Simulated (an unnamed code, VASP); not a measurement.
# Ga2O3 in VASP and in the unnamed code

Contents of INCAR:

```
PREC = Accurate
ENCUT = 520
EDIFF = 1E-6
ISMEAR = -1
SIGMA = 0.05
LREAL = F
LASPH = T
NELM = 60
ALGO = Normal
ISIF = 2
LWAVE = F
LCHARG = F
GGA = PE
NBANDS = 30
```

The input KPOINTS:

```
Automatic mesh
0
Gamma
  10 10 4
```

Contents of POSCAR:

```
Ga2O3
1.0
    2.7007876241     -1.5602080136      0.0000000000
    2.7007876241      1.5602080136      0.0000000000
   -0.0222884488      0.0000000000      7.7389874552
Ga O
2 3
Direct
    0.6668480600      0.6668480600      0.3103706900
    0.3331519400      0.3331519400      0.6896293100
    0.0000000000      0.0000000000      0.5000000000
    0.6681968600      0.6681968600      0.8236547200
    0.3318031400      0.3318031400      0.1763452800
```

Contents of input.yaml:

```yaml
crystal:
  lattice:
    - [2.7007876241, -1.5602080136, 0.0]
    - [2.7007876241, 1.5602080136, 0.0]
    - [-0.0222884488, 0.0, 7.7389874552]
  atoms:
    - { symbol: Ga, position: [0.66684806, 0.66684806, 0.31037069] }
    - { symbol: Ga, position: [0.33315194, 0.33315194, 0.68962931] }
    - { symbol: O, position: [0.0, 0.0, 0.5] }
    - { symbol: O, position: [0.66819686, 0.66819686, 0.82365472] }
    - { symbol: O, position: [0.33180314, 0.33180314, 0.17634528] }
kpoints:
  mp_grid: { grid: [10, 10, 4] }
scf:
  occupations: { method: fermi_dirac, width: 0.05 }
hamiltonian:
  xc: pbe
  pseudopotentials: { kind: all_electron, lapw: { basis_error: 0.001 } }
output:
  forces: true
  stress: true
  eigenvalues: true
```

Change from the starting cell: volume scaled by 1.02.

Alike in both runs: task single point; functional PBE; k mesh 10 × 10 × 4; occupations fermi-dirac, width 0.05 eV; no spin polarisation.

|  | VASP | unnamed code |
| --- | --- | --- |
| version | VASP 6.6.1 | unnamed code |
| potentials or method | VASP PAW PBE potentials, release 64 (Ga_d, O), cutoff 520 eV | all-electron LAPW, scalar-relativistic |

|  | VASP | unnamed code | unnamed code less VASP |
| --- | --- | --- | --- |
| gap on the k mesh at the Fermi level (eV) | 1.38 | 1.42 | +0.035 |
| least direct gap on the mesh (eV) | 1.38 | 1.42 | +0.035 |
| pressure (GPa) | -19.7 | -20.2 | -0.55 |
| traceless stress, the component that is largest in VASP (GPa) | -3.55 | -3.37 | +0.177 |
| rms of the force components (eV/Å) | 1.618 | 1.634 | +0.0165 |

Atom by atom the forces differ by 0.019 eV/Å (rms over components). The unnamed code ran all-electron here, and VASP with PAW potentials.

Time and hardware:

|  | VASP | unnamed code |
| --- | --- | --- |
| wall time | not given | 87 s |
| run on | 1 core | 4 threads |
| processor | Intel Xeon 6975P-C (Granite Rapids) | Intel Xeon at 2.5 GHz (Skylake/Cascade Lake) |
| launch command | `mpirun -np 1 vasp_std > vasp.out` | `dft run input.yaml --threads 4 --pin off --max-ram 12288MiB --backend cpu --events-out ev --progress --plain --runs-dir out` |

Each time is that of a single run on a host shared with other jobs, which can slow it. A time includes anything else that the run computed. The unnamed code was a development build.
